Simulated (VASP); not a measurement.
# YRu2Rh4: single point with PBE

YRu2Rh4:

```
Y Ru Rh
1.0
    -3.31218    3.31218    2.54740
     3.31218   -3.31218    2.54740
     3.31218    3.31218   -2.54740
Y Ru Rh
1 2 4
Cartesian
  0.0000 0.0000 0.0000
  0.0000 3.3122 1.2737
  3.3122 0.0000 1.2737
  1.9944 1.9944 0.0000
  1.3178 1.3178 2.5474
  1.3178 -1.3178 2.5474
  -1.3178 1.3178 2.5474
```

```
Program                : VASP 6.6.1
Task                   : single point
Functional             : PBE
Potentials or basis    : VASP PAW PBE potentials, release 64 (Y_sv, Ru_pv, Rh_pv)
Cutoff                 : 520 eV
k mesh                 : 8 × 8 × 8
Occupations            : gaussian, width 0.1 eV
Spin                   : no spin polarisation
Dipole correction      : no
Further INCAR settings : ALGO = Fast; EDIFF = 1e-07; NBANDS = 58
```

- Pressure: 0.0 GPa
- Largest force: 0.007 eV/Å
- Band gap on the k mesh: zero (an odd number of electrons rules out a gap without spin polarisation)

Forces in eV/Å, atoms in the order of the input:
```
Y    0.000  0.000  0.000
Ru   0.000  0.000  0.000
Ru   0.000  0.000  0.000
Rh   0.005  0.005  0.000
Rh  -0.005 -0.005  0.000
Rh  -0.005  0.005  0.000
Rh   0.005 -0.005  0.000
```

Levels at points of the mesh, in eV from the Fermi level:
| k point | band 46 | band 47 | band 48 | band 49 | band 50 | band 51 | band 52 | band 53 |
| --- | --- | --- | --- | --- | --- | --- | --- | --- |
| (0.00, 0.00, 0.00) | -0.44 | -0.27 | 0.36 | 0.36 | 0.42 | 0.42 | 1.07 | 1.46 |
| (0.50, 0.00, 0.00) | -0.90 | -0.62 | -0.35 | -0.28 | -0.25 | -0.12 | -0.10 | 0.17 |
| (0.50, 0.50, 0.00) | -1.21 | -0.82 | -0.23 | -0.07 | 0.09 | 0.12 | 0.19 | 1.15 |
| (0.50, 0.50, 0.50) | -1.43 | -0.44 | -0.39 | 0.04 | 0.26 | 0.27 | 0.27 | 0.75 |

Run time: 17 min on 1 thread of Oxide Virtual Turin-like Processor (shared host), peak memory 0.46 GiB.
